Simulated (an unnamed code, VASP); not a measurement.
Two plane-wave programs on MgZnTe2

Contents of INCAR:

```
PREC = Accurate
ENCUT = 600
EDIFF = 1E-6
ISMEAR = 1
SIGMA = 0.05
LREAL = F
LASPH = T
NELM = 120
ALGO = Normal
ISIF = 2
LWAVE = F
LCHARG = F
GGA = PE
NBANDS = 21
GGA_COMPAT = F
```

KPOINTS

```
Automatic mesh
0
Gamma
  6 6 2
```

The input POSCAR:

```
MgZnTe2
1.0
    4.4322756059      0.0000000000      0.0000000000
   -2.2161378029      3.8384632713      0.0000000000
    0.0000000000      0.0000000000      7.3299550956
Mg Zn Te
1 1 2
Direct
    0.3333333333      0.6666666667      0.0015623261
    0.6666666667      0.3333333333      0.5007584051
    0.3333333333      0.6666666667      0.3847666169
    0.6666666667      0.3333333333      0.8629126520
```

Input for the unnamed code:

```yaml
crystal:
  lattice:
    - [4.4322756059, 0.0, 0.0]
    - [-2.2161378029, 3.8384632713, 0.0]
    - [0.0, 0.0, 7.3299550956]
  atoms:
    - { symbol: Mg, position: [0.3333333333, 0.6666666667, 0.0015623261] }
    - { symbol: Zn, position: [0.6666666667, 0.3333333333, 0.5007584051] }
    - { symbol: Te, position: [0.3333333333, 0.6666666667, 0.3847666169] }
    - { symbol: Te, position: [0.6666666667, 0.3333333333, 0.862912652] }
kpoints:
  mp_grid: { grid: [6, 6, 2] }
hamiltonian:
  xc: pbe
scf:
  occupations: { method: methfessel_paxton, width: 0.05 }
  n_extra_bands: 5
output:
  forces: true
  stress: true
  eigenvalues: true
```

Alike in both runs: task single point; functional PBE; k mesh 6 × 6 × 2; occupations methfessel-paxton of order 1, width 0.05 eV; no spin polarisation.

```csv
,VASP,unnamed code
version,VASP 6.6.1,unnamed code
potentials or method,"VASP PAW PBE potentials, release 64 (Mg, Zn, Te)",plane waves
plane-wave cutoff (eV),600,420
valence electrons in the cell,26,54
```

VASP gave:

- gap on the k mesh at the Fermi level (eV): 1.30
- pressure (GPa): 1.0
- rms of the force components (eV/Å): 0.019

Task: Estimate the unnamed code's values.

Result: gap on the k mesh at the Fermi level (eV): 1.31; pressure (GPa): 1.0; rms of the force components (eV/Å): 0.015.

Atom by atom the forces differ by 0.004 eV/Å (rms over components). VASP's potentials hold 26 valence electrons a cell and the unnamed code's 54, so a difference there can come from the potentials and not from the codes.

The k mesh is coarse, so the values compare programs but aren't converged. Neither program's run includes spin-orbit coupling.

Time and hardware:

- unnamed code: 3 s of wall time on 4 threads of an Arm Neoverse N1, started by `dft run input.yaml --threads 4 --pin off --max-ram 3686MiB --backend cpu --events-out ev --progress --plain --runs-dir out`.

Each time is that of a single run on a shared host, so it is rough. A run may also have computed things that aren't shown. The unnamed code was a development build.
